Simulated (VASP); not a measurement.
# CuCl (F-43m) in VASP: notebook

Runs on CuCl. Level: PBE. Tasks: single point.

Everything below comes from runs of VASP 6.6.1. Logs are shortened: lines on timing, memory, paths and dates and some standing lists are left out, and cuts for length are marked.

**1. The cell of the first run**

It takes space group F-43m (No. 216, cubic). The conventional cell has a = 5.251 Å, b = 5.251 Å, c = 5.251 Å, α = 90.00°, β = 90.00°, γ = 90.00°. Within 3.0 Å of Cu (site symmetry -43m) lie 4 Cl at 2.27 Å. Cl (site symmetry -43m) has 4 Cu at 2.27 Å within 3.0 Å.

**2. Single point, PBE**

Input file INCAR:

```
SYSTEM = CuCl
  PREC = Accurate
  ENCUT = 600
  EDIFF = 1E-6
  ISMEAR = 0
  SIGMA = 0.01
  LREAL = .False.
  LASPH = .True.
  NELM = 120
  ALGO = Normal
  ISIF = 2
  LWAVE = .False.
  LCHARG = .True.
  GGA = PE
  LELF = .True.
  LVHAR = .True.
  NBANDS = 16
  GGA_COMPAT = .False.
```

Input file KPOINTS:

```
Automatic mesh
0
Gamma
  3 3 3
  0 0 0
```

Input file POSCAR:

```
CuCl
1.0
    0.0000000000      2.6252907700      2.6252907700
    2.6252907700      0.0000000000      2.6252907700
    2.6252907700      2.6252907700      0.0000000000
Cu Cl
1 1
Direct
    0.0000000000      0.0000000000      0.0000000000
    0.2500000000      0.2500000000      0.2500000000
```

Potentials or basis: VASP PAW PBE potentials, release 64 (Cu, Cl).

On the command line:

```
cat potpaw_PBE.64/Cu/POTCAR potpaw_PBE.64/Cl/POTCAR > POTCAR
mpirun -np 1 vasp_std > vasp.out
```

OUTCAR:

```text
SYSTEM = CuCl
   PREC = Accurate
   ENCUT = 600
   EDIFF = 1E-6
   ISMEAR = 0
   LREAL = .False.
   LASPH = .True.
   NELM = 120
   ISIF = 2
   GGA = PE

 ion  position               nearest neighbor table
   1  0.000  0.000  0.000-   2 2.27   2 2.27   2 2.27   2 2.27
   2  0.250  0.250  0.250-   1 2.27   1 2.27   1 2.27   1 2.27

  LATTYP: Found a face centered cubic cell.
 ALAT       =     5.2505815400

  Lattice vectors:

 A1 = (   0.0000000000,   2.6252907700,   2.6252907700)
 A2 = (   2.6252907700,   0.0000000000,   2.6252907700)
 A3 = (   2.6252907700,   2.6252907700,   0.0000000000)

Analysis of symmetry for initial positions (statically):
=====================================================================
 Subroutine PRICEL returns:
 Original cell was already a primitive cell.

 Routine SETGRP: Setting up the symmetry group for a
 face centered cubic supercell.

 Subroutine GETGRP returns: Found 24 space group operations
 (whereof 24 operations were pure point group operations)
 out of a pool of 48 trial point group operations.

The static configuration has the point symmetry T_d .

Analysis of symmetry for dynamics (positions and initial velocities):
=====================================================================
 Subroutine PRICEL returns:
 Original cell was already a primitive cell.

 Routine SETGRP: Setting up the symmetry group for a
 face centered cubic supercell.

 Subroutine GETGRP returns: Found 24 space group operations
 (whereof 24 operations were pure point group operations)
 out of a pool of 48 trial point group operations.

The dynamic configuration has the point symmetry T_d .

 Subroutine INISYM returns: Found 24 space group operations
 (whereof 24 operations are pure point group operations),
 and found     1 'primitive' translations

----------------------------------------------------------------------------------------

                                     Primitive cell

  volume of cell :      36.1878

  direct lattice vectors                    reciprocal lattice vectors
     0.000000000  2.625290770  2.625290770    -0.190455094  0.190455094  0.190455094
     2.625290770  0.000000000  2.625290770     0.190455094 -0.190455094  0.190455094
     2.625290770  2.625290770  0.000000000     0.190455094  0.190455094 -0.190455094

  length of vectors
     3.712721812  3.712721812  3.712721812     0.329877899  0.329877899  0.329877899

  position of ions in fractional coordinates (direct lattice)
     0.000000000  0.000000000  0.000000000
     0.250000000  0.250000000  0.250000000

  ion indices of the primitive-cell ions
   primitive index   ion index
                 1           1
                 2           2

----------------------------------------------------------------------------------------

 KPOINTS: Automatic mesh

Automatic generation of k-mesh.
 Grid dimensions read from file:
 generate k-points for:    3    3    3

 Generating k-lattice:

  Cartesian coordinates                     Fractional coordinates (reciprocal lattice)
    -0.063485031  0.063485031  0.063485031     0.333333333  0.000000000  0.000000000
     0.063485031 -0.063485031  0.063485031     0.000000000  0.333333333  0.000000000
     0.063485031  0.063485031 -0.063485031     0.000000000  0.000000000  0.333333333

  Length of vectors
     0.109959300  0.109959300  0.109959300

  Shift w.r.t. Gamma in fractional coordinates (k-lattice)
     0.000000000  0.000000000  0.000000000

 Subroutine IBZKPT returns following result:
 ===========================================

 Found      4 irreducible k-points:

 Following reciprocal coordinates:
            Coordinates               Weight
  0.000000  0.000000  0.000000      1.000000
  0.333333  0.000000  0.000000      8.000000
  0.333333  0.333333  0.000000      6.000000
 -0.333333  0.333333  0.000000     12.000000
   k-points           NKPTS =      4   k-points in BZ     NKDIM =      4   number of bands    NBANDS=     16
   number of dos      NEDOS =    301   number of ions     NIONS =      2
   total plane-waves  NPLWV =  27000
   dimension x,y,z NGX =    30 NGY =   30 NGZ =   30
   dimension x,y,z NGXF=    60 NGYF=   60 NGZF=   60
   ions per type =               1   1
   NGX,Y,Z   is equivalent  to a cutoff of  13.43, 13.43, 13.43 a.u.
   NGXF,Y,Z  is equivalent  to a cutoff of  26.87, 26.87, 26.87 a.u.
 SYSTEM =  CuCl
   PREC   = accura    normal or accurate (medium, high low for compatibility)
   ISTART =      0    job   : 0-new  1-cont  2-samecut
   ICHARG =      2    charge: 1-file 2-atom 10-const
   ISPIN  =      1    spin polarized calculation?
   LNONCOLLINEAR =      F non collinear calculations
   LSORBIT =      F    spin-orbit coupling
   LASPH  =      T    aspherical Exc in radial PAW
   ENCUT  =  600.0 eV  44.10 Ry    6.64 a.u.   7.42  7.42  7.42*2*pi/ulx,y,z
   NELM   =    120;   NELMIN=  2; NELMDL= -5     # of ELM steps
   EDIFF  = 0.1E-05   stopping-criterion for ELM
   LREAL  =      F    real-space projection
   EDIFFG = 0.1E-04   stopping-criterion for IOM
   NSW    =      0    number of steps for IOM
   IBRION =     -1    ionic relax: 0-MD 1-quasi-New 2-CG
   NFREE  =      0    steps in history (QN), initial steepest desc. (CG)
   ISIF   =      2    stress and relaxation
   ISYM   =      2    0-nonsym 1-usesym 2-fastsym
   POTIM  = 0.5000    time-step for ionic-motion
   TEBEG  =    0.0;   TEEND  =   0.0 temperature during run
   PSTRESS=    0.0 pullay stress
   NELECT =      18.0000    total number of electrons
   NUPDOWN=      -1.0000    fix difference up-down
   EMIN   =  10.00;   EMAX   =-10.00  energy-range for DOS
   EFERMI =   0.00;   METHOD = LEGACY
   ISMEAR =     0;   SIGMA  =   0.01  broadening in eV -4-tet -1-fermi 0-gaus
   EFERMI_NEDOS =   21; number of points for ismear=-14 and -15
   IALGO  =     38    algorithm
   IMIX   =      4    mixing-type and parameters
     AMIX     =   0.40;   BMIX     =  1.00
     AMIX_MAG =   1.60;   BMIX_MAG =  1.00
  volume/ion in A,a.u.               =      18.09       122.10
  Fermi-wavevector in a.u.,A,eV,Ry     =   1.297114  2.451191 22.891878  1.682506
  Thomas-Fermi vector in A             =   2.428527
   LORBIT       =      0    0 simple, 1 ext, 2 COOP (PROOUT), +10 PAW based schemes
   GGA     = PE    functional components
   LHFCALC =     F    Hartree Fock is set to
   AEXX    =    0.0000 exact exchange contribution
   IVDW    =     0    specifies the selected vdW correction
   LEPSILON=     F    determine dielectric tensor
   LRPA    =     F    only Hartree local field effects (RPA)
 non-spin polarized calculation
 Gauss-broadening in eV      SIGMA  =   0.01
  energy-cutoff  :      600.00
  volume of cell :       36.19
 maximum number of plane-waves:      1243
 NGX is ok and might be reduce to    30
   NGX = 15   NGY = 15   NGZ = 15

 number of electron      17.9999991 magnetization

 Free energy of the ion-electron system (eV)
  ---------------------------------------------------
  ext. energy  EPLUGINS =         0.00000000
  ---------------------------------------------------
  free energy    TOTEN  =        -6.18591136 eV

  energy without entropy =       -6.18591136  energy(sigma->0) =       -6.18591136

 E-fermi :   4.9687     XC(G=0):  -9.8465

 val. band max:        4.8545581562   @ k =   0.0000   0.0000   0.0000
 cond. band min:       5.5813975085   @ k =   0.0000   0.0000   0.0000
 fundamental gap:      0.7268393523
 Fermi energy:         4.9687262991

 k-point     1 :       0.0000    0.0000    0.0000
  band No.  band energies     occupation
      1     -12.6567      2.00000
      2      -0.4949      2.00000
      3      -0.4949      2.00000
      4      -0.4949      2.00000
      5       3.0382      2.00000
      6       3.0382      2.00000
[... 8 lines left out ...]
     15      16.7537      0.00000
     16      18.1814      0.00000

 k-point     2 :       0.3333    0.0000    0.0000
  band No.  band energies     occupation
      1     -12.2427      2.00000
      2      -1.9279      2.00000
      3      -0.4600      2.00000
      4      -0.4600      2.00000
      5       3.0572      2.00000
      6       3.0572      2.00000
[... 8 lines left out ...]
     15      16.5233      0.00000
     16      17.1556      0.00000

 k-point     3 :       0.3333    0.3333    0.0000
  band No.  band energies     occupation
      1     -12.1080      2.00000
      2      -1.9376      2.00000
      3      -0.5648      2.00000
      4      -0.5648      2.00000
      5       2.7726      2.00000
      6       3.2067      2.00000
[... 8 lines left out ...]
     15      17.5687      0.00000
     16      21.7736      0.00000

 k-point     4 :      -0.3333    0.3333    0.0000
  band No.  band energies     occupation
      1     -11.9523      2.00000
      2      -1.7298      2.00000
      3      -1.4281      2.00000
      4      -0.4885      2.00000
      5       2.7942      2.00000
      6       3.0640      2.00000
[... 8 lines left out ...]
     15      16.7977      0.00000
     16      20.9272      0.00000

------------------------ aborting loop because EDIFF is reached ----------------------------------------

  FORCE on cell =-STRESS in cart. coord.  units (eV):
  Direction    XX          YY          ZZ          XY          YZ          ZX
  --------------------------------------------------------------------------------------
  -------------------------------------------------------------------------------------
  Total        1.6089232      1.6089232      1.6089232      0.0000000      0.0000000     -0.0000000
  in kB       71.2333998     71.2333998     71.2333998      0.0000000      0.0000000     -0.0000000
  external PRESSURE =      71.2333998 kB  Pullay stress =       0.0000000 kB

 VOLUME and BASIS-vectors are now :
 -----------------------------------------------------------------------------
  energy-cutoff  :      600.00
  volume of cell :       36.19
      direct lattice vectors                 reciprocal lattice vectors
     0.000000000  2.625290770  2.625290770    -0.190455094  0.190455094  0.190455094
     2.625290770  0.000000000  2.625290770     0.190455094 -0.190455094  0.190455094
     2.625290770  2.625290770  0.000000000     0.190455094  0.190455094 -0.190455094

 POSITION                                       TOTAL-FORCE (eV/Angst)
 -----------------------------------------------------------------------------------
      0.00000      0.00000      0.00000         0.000000      0.000000      0.000000
      1.31265      1.31265      1.31265        -0.000000     -0.000000     -0.000000
 -----------------------------------------------------------------------------------
    total drift:                               -0.000000     -0.000000     -0.000000

  FREE ENERGIE OF THE ION-ELECTRON SYSTEM (eV)
  ---------------------------------------------------
  free  energy   TOTEN  =        -6.1859113638 eV

  energy  without entropy=       -6.1859113638  energy(sigma->0) =       -6.18591136
```

It took 5.4 s on 1 thread of Intel Xeon 6975P-C, shared host; peak memory 0.16 GiB.

What came out:

```yaml
Free_energy: -6.1859 eV
Pressure: 7.1 GPa
Band_gap_on_the_k_mesh: 0.73 eV, direct
```

Caveat: the k points lie up to 0.69 Å⁻¹ apart.

**3. Single point, PBE**

Input file INCAR:

```
  PREC = Accurate
  ENCUT = 600
  EDIFF = 1E-6
  ISMEAR = 0
  SIGMA = 0.01
  LREAL = False
  LASPH = True
  NELM = 120
  ALGO = Normal
  ISIF = 2
  LWAVE = False
  LCHARG = False
  GGA = PE
  NBANDS = 16
  GGA_COMPAT = False
```

Input file KPOINTS:

```
regular mesh
0
Gamma
  3 3 3
```

POSCAR is that of step 2.

Potentials or basis: VASP PAW PBE potentials, release 64 (Cu, Cl).

On the command line:

```
cat potpaw_PBE.64/Cu/POTCAR potpaw_PBE.64/Cl/POTCAR > POTCAR
mpirun -np 1 vasp_std > vasp.out
```

OUTCAR:

```text
PREC = Accurate
   ENCUT = 600
   EDIFF = 1E-6
   ISMEAR = 0
   LREAL = False
   LASPH = True
   NELM = 120
   ISIF = 2
   GGA = PE

 ion  position               nearest neighbor table
   1  0.000  0.000  0.000-   2 2.27   2 2.27   2 2.27   2 2.27
   2  0.250  0.250  0.250-   1 2.27   1 2.27   1 2.27   1 2.27

  LATTYP: Found a face centered cubic cell.
 ALAT       =     5.2505815400

  Lattice vectors:

 A1 = (   0.0000000000,   2.6252907700,   2.6252907700)
 A2 = (   2.6252907700,   0.0000000000,   2.6252907700)
 A3 = (   2.6252907700,   2.6252907700,   0.0000000000)

Analysis of symmetry for initial positions (statically):
=====================================================================
 Subroutine PRICEL returns:
 Original cell was already a primitive cell.

 Routine SETGRP: Setting up the symmetry group for a
 face centered cubic supercell.

 Subroutine GETGRP returns: Found 24 space group operations
 (whereof 24 operations were pure point group operations)
 out of a pool of 48 trial point group operations.

The static configuration has the point symmetry T_d .

Analysis of symmetry for dynamics (positions and initial velocities):
=====================================================================
 Subroutine PRICEL returns:
 Original cell was already a primitive cell.

 Routine SETGRP: Setting up the symmetry group for a
 face centered cubic supercell.

 Subroutine GETGRP returns: Found 24 space group operations
 (whereof 24 operations were pure point group operations)
 out of a pool of 48 trial point group operations.

The dynamic configuration has the point symmetry T_d .

 Subroutine INISYM returns: Found 24 space group operations
 (whereof 24 operations are pure point group operations),
 and found     1 'primitive' translations

----------------------------------------------------------------------------------------
[... 89 lines left out ...]
   IALGO  =     38    algorithm
   IMIX   =      4    mixing-type and parameters
     AMIX     =   0.40;   BMIX     =  1.00
     AMIX_MAG =   1.60;   BMIX_MAG =  1.00
  volume/ion in A,a.u.               =      18.09       122.10
  Fermi-wavevector in a.u.,A,eV,Ry     =   1.297114  2.451191 22.891878  1.682506
  Thomas-Fermi vector in A             =   2.428527
   LORBIT       =      0    0 simple, 1 ext, 2 COOP (PROOUT), +10 PAW based schemes
   GGA     = PE    functional components
   LHFCALC =     F    Hartree Fock is set to
   AEXX    =    0.0000 exact exchange contribution
   IVDW    =     0    specifies the selected vdW correction
   LEPSILON=     F    determine dielectric tensor
   LRPA    =     F    only Hartree local field effects (RPA)
 non-spin polarized calculation
 Gauss-broadening in eV      SIGMA  =   0.01
  energy-cutoff  :      600.00
  volume of cell :       36.19
 maximum number of plane-waves:      1243
 NGX is ok and might be reduce to    30
   NGX = 15   NGY = 15   NGZ = 15

 number of electron      17.9999991 magnetization

 Free energy of the ion-electron system (eV)
  ---------------------------------------------------
  ext. energy  EPLUGINS =         0.00000000
  ---------------------------------------------------
  free energy    TOTEN  =        -6.18591136 eV

  energy without entropy =       -6.18591136  energy(sigma->0) =       -6.18591136

 E-fermi :   4.9687     XC(G=0):  -9.8465

 val. band max:        4.8545581562   @ k =   0.0000   0.0000   0.0000
 cond. band min:       5.5813975085   @ k =   0.0000   0.0000   0.0000
 fundamental gap:      0.7268393523
 Fermi energy:         4.9687262991

 k-point     1 :       0.0000    0.0000    0.0000
  band No.  band energies     occupation
      1     -12.6567      2.00000
      2      -0.4949      2.00000
      3      -0.4949      2.00000
      4      -0.4949      2.00000
      5       3.0382      2.00000
      6       3.0382      2.00000
[... 53 lines left out ...]
      3      -1.4281      2.00000
      4      -0.4885      2.00000
      5       2.7942      2.00000
      6       3.0640      2.00000
[... 8 lines left out ...]
     15      16.7977      0.00000
     16      20.9272      0.00000

------------------------ aborting loop because EDIFF is reached ----------------------------------------

  FORCE on cell =-STRESS in cart. coord.  units (eV):
  Direction    XX          YY          ZZ          XY          YZ          ZX
  --------------------------------------------------------------------------------------
  -------------------------------------------------------------------------------------
  Total        1.6089232      1.6089232      1.6089232      0.0000000      0.0000000     -0.0000000
  in kB       71.2333998     71.2333998     71.2333998      0.0000000      0.0000000     -0.0000000
  external PRESSURE =      71.2333998 kB  Pullay stress =       0.0000000 kB

 VOLUME and BASIS-vectors are now :
 -----------------------------------------------------------------------------
  energy-cutoff  :      600.00
  volume of cell :       36.19
      direct lattice vectors                 reciprocal lattice vectors
     0.000000000  2.625290770  2.625290770    -0.190455094  0.190455094  0.190455094
     2.625290770  0.000000000  2.625290770     0.190455094 -0.190455094  0.190455094
     2.625290770  2.625290770  0.000000000     0.190455094  0.190455094 -0.190455094

 POSITION                                       TOTAL-FORCE (eV/Angst)
 -----------------------------------------------------------------------------------
      0.00000      0.00000      0.00000         0.000000      0.000000      0.000000
      1.31265      1.31265      1.31265        -0.000000     -0.000000     -0.000000
 -----------------------------------------------------------------------------------
    total drift:                               -0.000000     -0.000000     -0.000000

  FREE ENERGIE OF THE ION-ELECTRON SYSTEM (eV)
  ---------------------------------------------------
  free  energy   TOTEN  =        -6.1859113638 eV

  energy  without entropy=       -6.1859113638  energy(sigma->0) =       -6.18591136
```

OSZICAR:

```text
N       E                     dE             d eps       ncg     rms          rms(c)
DAV:   1     0.128427173282E+03    0.12843E+03   -0.92677E+03   128   0.155E+03
DAV:   2     0.371602735483E+01   -0.12471E+03   -0.11148E+03   144   0.300E+02
DAV:   3    -0.619095414388E+01   -0.99070E+01   -0.98069E+01   160   0.849E+01
DAV:   4    -0.643593967644E+01   -0.24499E+00   -0.24465E+00   144   0.122E+01
DAV:   5    -0.644561809133E+01   -0.96784E-02   -0.96775E-02   192   0.281E+00    0.722E+00
DAV:   6    -0.636034251902E+01    0.85276E-01   -0.24619E+00   136   0.425E+01    0.336E+00
DAV:   7    -0.618592183482E+01    0.17442E+00   -0.73827E-01   128   0.261E+01    0.170E+00
DAV:   8    -0.618590682293E+01    0.15012E-04   -0.25787E-02   200   0.143E+00    0.920E-01
DAV:   9    -0.618573056554E+01    0.17626E-03   -0.38197E-03   176   0.177E+00    0.552E-02
DAV:  10    -0.618584904221E+01   -0.11848E-03   -0.47346E-04   176   0.391E-01    0.301E-02
DAV:  11    -0.618591182375E+01   -0.62782E-04   -0.98401E-05   144   0.933E-02    0.253E-02
DAV:  12    -0.618591155061E+01    0.27314E-06   -0.24813E-05   160   0.650E-02    0.856E-03
DAV:  13    -0.618591136377E+01    0.18684E-06   -0.10497E-06   120   0.123E-02
   1 F= -.61859114E+01 E0= -.61859114E+01  d E =-.154730E-59
```

stdout:

```text
POSCAR found type information on POSCAR CuCl
 POSCAR found :  2 types and       2 ions
 scaLAPACK will be used
 LDA part: xc-table for (Slater+PW92), standard interpolation
 POSCAR, INCAR and KPOINTS ok, starting setup
 FFT: planning ... GRIDC
 FFT: planning ... GRID_SOFT
 FFT: planning ... GRID
 WAVECAR not read
 entering main loop
```

It took 6.3 s on 1 thread of Intel Xeon 6975P-C, shared host; peak memory 0.16 GiB.

Results:

```
Free energy            : -6.1859 eV
Pressure               : 7.1 GPa
Band gap on the k mesh : 0.73 eV, direct
```

Caveat: the k points lie up to 0.69 Å⁻¹ apart. Expect the measured gap to be larger: semilocal functionals such as PBE lack the derivative discontinuity.
